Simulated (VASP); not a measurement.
A run of VASP 6.6.1 is set up as follows.

Contents of INCAR:

```
SYSTEM = RaTe
PREC = Accurate
ENCUT = 520
EDIFF = 1E-6
ISMEAR = 0
SIGMA = 0.05
LREAL = .False.
LASPH = .True.
NELM = 100
ALGO = Normal
ISIF = 2
LWAVE = .False.
LCHARG = .False.
GGA = PE
NBANDS = 15
```

Contents of KPOINTS:

```
Automatic mesh
0
Gamma
  4 4 4
  0 0 0
```

Contents of POSCAR:

```
RaTe
1.0
    5.1706947674      0.0000000000      0.0000000000
   -2.5853473837      4.4779530238      0.0000000000
    0.0000000000      0.0000000000      5.0463419155
Ra Te
1 1
Direct
    0.0000000000      0.0000000000      0.0000000000
    0.6666666667      0.3333333333      0.5000000000
```

Potentials or basis: VASP PAW PBE potentials, release 64 (Ra_sv, Te).

Command:

```console
$ cat potpaw_PBE.64/Ra_sv/POTCAR potpaw_PBE.64/Te/POTCAR > POTCAR
$ mpirun -np 1 vasp_std > vasp.out
```

(1) Estimate the band gap on the k mesh.

(2) What does it give for the pressure?

Answers

(1) 1.22 eV (least direct gap 1.27 eV).

(2) -3.5 GPa.

Caveat: the cell stands under tension; spin-orbit coupling is left out, which moves the levels of the heavy elements.

Run time: the PBE single point behind this (2 atoms in its input) needed 17 s of wall time on one MPI rank of AMD EPYC 9R45 (Zen 5). The host was shared, so the time is rough.
